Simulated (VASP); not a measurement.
# SrCl2 (Fm-3m) in VASP: further runs, part 2 of 2

VASP 6.6.1. The steps go on from the part before.

## 4. Single point, PBE (28.18 Å³/atom)

This run uses another cell than the first one, of 28.18 Å³/atom.

File INCAR:

```
PREC = Accurate
ENCUT = 500
EDIFF = 1E-6
ISMEAR = 0
SIGMA = 0.02
LREAL = False
LASPH = True
NELM = 120
ALGO = Normal
ISIF = 2
LWAVE = False
LCHARG = False
GGA = PE
NBANDS = 19
GGA_COMPAT = False
```

File KPOINTS:

```
Automatic mesh
0
Gamma
  6 6 6
```

File POSCAR:

```
SrCl2
1.0
    0.0000000000      3.4836637950      3.4836637950
    3.4836637950      0.0000000000      3.4836637950
    3.4836637950      3.4836637950      0.0000000000
Sr Cl
1 2
Direct
    0.0000000000      0.0000000000      0.0000000000
    0.2500000000      0.2500000000      0.2500000000
    0.7500000000      0.7500000000      0.7500000000
```

Potentials or basis: VASP PAW PBE potentials, release 64 (Sr_sv, Cl).

Started as:

```sh
$ cat potpaw_PBE.64/Sr_sv/POTCAR potpaw_PBE.64/Cl/POTCAR > POTCAR
$ mpirun -np 1 vasp_std > vasp.out
```

OUTCAR:

```text
PREC = Accurate
   ENCUT = 500
   EDIFF = 1E-6
   ISMEAR = 0
   LREAL = False
   LASPH = True
   NELM = 120
   ISIF = 2
   GGA = PE

 ion  position               nearest neighbor table
   1  0.000  0.000  0.000-   3 3.02   3 3.02   3 3.02   2 3.02   3 3.02   2 3.02   2 3.02   2 3.02

   2  0.250  0.250  0.250-   1 3.02   1 3.02   1 3.02   1 3.02
   3  0.750  0.750  0.750-   1 3.02   1 3.02   1 3.02   1 3.02

  LATTYP: Found a face centered cubic cell.
 ALAT       =     6.9673275900

  Lattice vectors:

 A1 = (   0.0000000000,   3.4836637950,   3.4836637950)
 A2 = (   3.4836637950,   0.0000000000,   3.4836637950)
 A3 = (   3.4836637950,   3.4836637950,   0.0000000000)

Analysis of symmetry for initial positions (statically):
=====================================================================
 Subroutine PRICEL returns:
 Original cell was already a primitive cell.

 Routine SETGRP: Setting up the symmetry group for a
 face centered cubic supercell.

 Subroutine GETGRP returns: Found 48 space group operations
 (whereof 48 operations were pure point group operations)
 out of a pool of 48 trial point group operations.

The static configuration has the point symmetry O_h .

Analysis of symmetry for dynamics (positions and initial velocities):
=====================================================================
 Subroutine PRICEL returns:
 Original cell was already a primitive cell.

 Routine SETGRP: Setting up the symmetry group for a
 face centered cubic supercell.

 Subroutine GETGRP returns: Found 48 space group operations
 (whereof 48 operations were pure point group operations)
 out of a pool of 48 trial point group operations.

The dynamic configuration has the point symmetry O_h .

 Subroutine INISYM returns: Found 48 space group operations
 (whereof 48 operations are pure point group operations),
 and found     1 'primitive' translations

----------------------------------------------------------------------------------------

                                     Primitive cell

  volume of cell :      84.5549

  direct lattice vectors                    reciprocal lattice vectors
     0.000000000  3.483663795  3.483663795    -0.143527054  0.143527054  0.143527054
     3.483663795  0.000000000  3.483663795     0.143527054 -0.143527054  0.143527054
     3.483663795  3.483663795  0.000000000     0.143527054  0.143527054 -0.143527054

  length of vectors
     4.926644586  4.926644586  4.926644586     0.248596149  0.248596149  0.248596149

  position of ions in fractional coordinates (direct lattice)
     0.000000000  0.000000000  0.000000000
     0.250000000  0.250000000  0.250000000
     0.750000000  0.750000000  0.750000000

  ion indices of the primitive-cell ions
   primitive index   ion index
                 1           1
                 2           2
                 3           3

----------------------------------------------------------------------------------------

 KPOINTS: Automatic mesh

Automatic generation of k-mesh.
 Grid dimensions read from file:
 generate k-points for:    6    6    6

 Generating k-lattice:

  Cartesian coordinates                     Fractional coordinates (reciprocal lattice)
    -0.023921176  0.023921176  0.023921176     0.166666667  0.000000000  0.000000000
     0.023921176 -0.023921176  0.023921176     0.000000000  0.166666667  0.000000000
     0.023921176  0.023921176 -0.023921176     0.000000000  0.000000000  0.166666667

  Length of vectors
     0.041432691  0.041432691  0.041432691

  Shift w.r.t. Gamma in fractional coordinates (k-lattice)
     0.000000000  0.000000000  0.000000000

 Subroutine IBZKPT returns following result:
 ===========================================

 Found     16 irreducible k-points:

 Following reciprocal coordinates:
            Coordinates               Weight
  0.000000  0.000000  0.000000      1.000000
  0.166667  0.000000  0.000000      8.000000
  0.333333  0.000000  0.000000      8.000000
  0.500000  0.000000  0.000000      4.000000
  0.166667  0.166667  0.000000      6.000000
  0.333333  0.166667  0.000000     24.000000
[... 8 lines left out ...]
 -0.333333  0.333333  0.166667     24.000000
 -0.333333  0.500000  0.166667     12.000000
   k-points           NKPTS =     16   k-points in BZ     NKDIM =     16   number of bands    NBANDS=     19
   number of dos      NEDOS =    301   number of ions     NIONS =      3
   total plane-waves  NPLWV =  46656
   dimension x,y,z NGX =    36 NGY =   36 NGZ =   36
   dimension x,y,z NGXF=    72 NGYF=   72 NGZF=   72
   ions per type =               1   2
   NGX,Y,Z   is equivalent  to a cutoff of  12.15, 12.15, 12.15 a.u.
   NGXF,Y,Z  is equivalent  to a cutoff of  24.30, 24.30, 24.30 a.u.
 SYSTEM =  unknown system
   PREC   = accura    normal or accurate (medium, high low for compatibility)
   ISTART =      0    job   : 0-new  1-cont  2-samecut
   ICHARG =      2    charge: 1-file 2-atom 10-const
   ISPIN  =      1    spin polarized calculation?
   LNONCOLLINEAR =      F non collinear calculations
   LSORBIT =      F    spin-orbit coupling
   LASPH  =      T    aspherical Exc in radial PAW
   ENCUT  =  500.0 eV  36.75 Ry    6.06 a.u.   8.98  8.98  8.98*2*pi/ulx,y,z
   NELM   =    120;   NELMIN=  2; NELMDL= -5     # of ELM steps
   EDIFF  = 0.1E-05   stopping-criterion for ELM
   LREAL  =      F    real-space projection
   EDIFFG = 0.1E-04   stopping-criterion for IOM
   NSW    =      0    number of steps for IOM
   IBRION =     -1    ionic relax: 0-MD 1-quasi-New 2-CG
   NFREE  =      0    steps in history (QN), initial steepest desc. (CG)
   ISIF   =      2    stress and relaxation
   ISYM   =      2    0-nonsym 1-usesym 2-fastsym
   POTIM  = 0.5000    time-step for ionic-motion
   TEBEG  =    0.0;   TEEND  =   0.0 temperature during run
   PSTRESS=    0.0 pullay stress
   NELECT =      24.0000    total number of electrons
   NUPDOWN=      -1.0000    fix difference up-down
   EMIN   =  10.00;   EMAX   =-10.00  energy-range for DOS
   EFERMI =   0.00;   METHOD = LEGACY
   ISMEAR =     0;   SIGMA  =   0.02  broadening in eV -4-tet -1-fermi 0-gaus
   EFERMI_NEDOS =   21; number of points for ismear=-14 and -15
   IALGO  =     38    algorithm
   IMIX   =      4    mixing-type and parameters
     AMIX     =   0.40;   BMIX     =  1.00
     AMIX_MAG =   1.60;   BMIX_MAG =  1.00
  volume/ion in A,a.u.               =      28.18       190.20
  Fermi-wavevector in a.u.,A,eV,Ry     =   1.075885  2.033127 15.749119  1.157528
  Thomas-Fermi vector in A             =   2.211754
   LORBIT       =      0    0 simple, 1 ext, 2 COOP (PROOUT), +10 PAW based schemes
   GGA     = PE    functional components
   LHFCALC =     F    Hartree Fock is set to
   AEXX    =    0.0000 exact exchange contribution
   IVDW    =     0    specifies the selected vdW correction
   LEPSILON=     F    determine dielectric tensor
   LRPA    =     F    only Hartree local field effects (RPA)
 non-spin polarized calculation
 Gauss-broadening in eV      SIGMA  =   0.02
  energy-cutoff  :      500.00
  volume of cell :       84.55
 maximum number of plane-waves:      2168
   NGX = 17   NGY = 17   NGZ = 17

 number of electron      24.0000003 magnetization

 Free energy of the ion-electron system (eV)
  ---------------------------------------------------
  ext. energy  EPLUGINS =         0.00000000
  ---------------------------------------------------
  free energy    TOTEN  =       -12.77944508 eV

  energy without entropy =      -12.77944508  energy(sigma->0) =      -12.77944508

 E-fermi :   0.3821     XC(G=0):  -8.3004

 val. band max:        0.1793855132   @ k =   0.5000   0.5000   0.0000
 cond. band min:       5.5327286056   @ k =   0.0000   0.0000   0.0000
 fundamental gap:      5.3533430924
 Fermi energy:         0.3820746602

 k-point     1 :       0.0000    0.0000    0.0000
  band No.  band energies     occupation
      1     -32.6943      2.00000
      2     -14.6877      2.00000
      3     -14.6877      2.00000
      4     -14.6877      2.00000
      5     -13.1387      2.00000
      6     -12.2805      2.00000
[... 11 lines left out ...]
     18       9.2219      0.00000
     19       9.5176      0.00000
[... 309 lines left out ...]
 k-point    16 :      -0.3333    0.5000    0.1667
  band No.  band energies     occupation
      1     -32.6900      2.00000
      2     -14.9685      2.00000
      3     -14.8091      2.00000
      4     -14.7216      2.00000
      5     -12.5245      2.00000
      6     -12.4154      2.00000
[... 11 lines left out ...]
     18       9.7622      0.00000
     19      10.2055      0.00000

------------------------ aborting loop because EDIFF is reached ----------------------------------------

  FORCE on cell =-STRESS in cart. coord.  units (eV):
  Direction    XX          YY          ZZ          XY          YZ          ZX
  --------------------------------------------------------------------------------------
  -------------------------------------------------------------------------------------
  Total        0.6379718      0.6379718      0.6379718      0.0000000      0.0000000      0.0000000
  in kB       12.0885268     12.0885268     12.0885268      0.0000000      0.0000000      0.0000000
  external PRESSURE =      12.0885268 kB  Pullay stress =       0.0000000 kB

 VOLUME and BASIS-vectors are now :
 -----------------------------------------------------------------------------
  energy-cutoff  :      500.00
  volume of cell :       84.55
      direct lattice vectors                 reciprocal lattice vectors
     0.000000000  3.483663795  3.483663795    -0.143527054  0.143527054  0.143527054
     3.483663795  0.000000000  3.483663795     0.143527054 -0.143527054  0.143527054
     3.483663795  3.483663795  0.000000000     0.143527054  0.143527054 -0.143527054

 POSITION                                       TOTAL-FORCE (eV/Angst)
 -----------------------------------------------------------------------------------
      0.00000      0.00000      0.00000         0.000000      0.000000      0.000000
      1.74183      1.74183      1.74183        -0.000000     -0.000000      0.000000
      5.22550      5.22550      5.22550         0.000000      0.000000     -0.000000
 -----------------------------------------------------------------------------------
    total drift:                                0.000000      0.000000      0.000000

  FREE ENERGIE OF THE ION-ELECTRON SYSTEM (eV)
  ---------------------------------------------------
  free  energy   TOTEN  =       -12.7794450844 eV

  energy  without entropy=      -12.7794450844  energy(sigma->0) =      -12.77944508
```

OSZICAR:

```text
N       E                     dE             d eps       ncg     rms          rms(c)
DAV:   1     0.138856989431E+03    0.13886E+03   -0.11362E+04   608   0.111E+03
DAV:   2    -0.456600149696E+01   -0.14342E+03   -0.13820E+03   814   0.223E+02
DAV:   3    -0.128251378780E+02   -0.82591E+01   -0.82363E+01   818   0.531E+01
DAV:   4    -0.130519722108E+02   -0.22683E+00   -0.22655E+00   997   0.769E+00
DAV:   5    -0.130546307648E+02   -0.26586E-02   -0.26580E-02   841   0.799E-01    0.131E+01
DAV:   6    -0.127615154317E+02    0.29312E+00   -0.59089E-01   697   0.430E+00    0.839E+00
DAV:   7    -0.127713508618E+02   -0.98354E-02   -0.36546E-01   833   0.362E+00    0.211E+00
DAV:   8    -0.127769493568E+02   -0.55985E-02   -0.54386E-02   697   0.128E+00    0.405E-01
DAV:   9    -0.127779779096E+02   -0.10286E-02   -0.19910E-03   769   0.267E-01    0.146E-01
DAV:  10    -0.127793188099E+02   -0.13409E-02   -0.93756E-04   663   0.178E-01    0.363E-02
DAV:  11    -0.127794226498E+02   -0.10384E-03   -0.70118E-05   777   0.469E-02    0.417E-02
DAV:  12    -0.127794441212E+02   -0.21471E-04   -0.23403E-05   670   0.244E-02    0.568E-03
DAV:  13    -0.127794450844E+02   -0.96318E-06   -0.11854E-06   751   0.619E-03
   1 F= -.12779445E+02 E0= -.12779445E+02  d E =-.388992E-48
```

Wall time 16 s (1 thread of Intel Xeon 8481C, shared host); peak memory 0.21 GiB.

Results:

```
Free energy            : -12.7794 eV
Pressure               : 1.2 GPa
Band gap on the k mesh : 5.35 eV (least direct gap 5.50 eV)
```

Levels at points of the mesh, in eV from the valence-band top:
| k point | band 9 | band 10 | band 11 | band 12 | band 13 | band 14 | band 15 | band 16 |
| --- | --- | --- | --- | --- | --- | --- | --- | --- |
| (0.00, 0.00, 0.00) | -2.14 | -0.34 | -0.34 | -0.34 | 5.35 | 6.10 | 6.10 | 9.04 |
| (0.50, 0.00, 0.00) | -1.50 | -1.33 | -1.05 | -1.05 | 6.72 | 6.72 | 7.52 | 7.88 |
| (0.50, 0.50, 0.00) | -1.89 | -0.41 | -0.41 | 0.00 | 5.50 | 7.05 | 7.61 | 8.02 |

A k mesh can miss the band edges. PBE gaps usually lie below the measured ones, often by a third to a half.

## 5. Summary

```tsv
cell	gap on the mesh (eV)	pressure (GPa)
a = 4.823 Å, angles 60.0°, 3 atoms	5.46	4.1
a = 4.977 Å, angles 60.0°, 3 atoms	5.24	0.1
a = 4.927 Å, angles 60.0°, 3 atoms	5.35	1.2
```

Alike in all rows: task single point; level PBE; potentials or basis VASP PAW PBE potentials, release 64 (Sr_sv, Cl); no spin polarisation; k mesh 6 × 6 × 6; cutoff (eV) 500; smearing gaussian 0.02 eV.

Caveats: the cell stands under pressure (at least some runs).

Absolute energies hang on the potentials; compare differences alone.
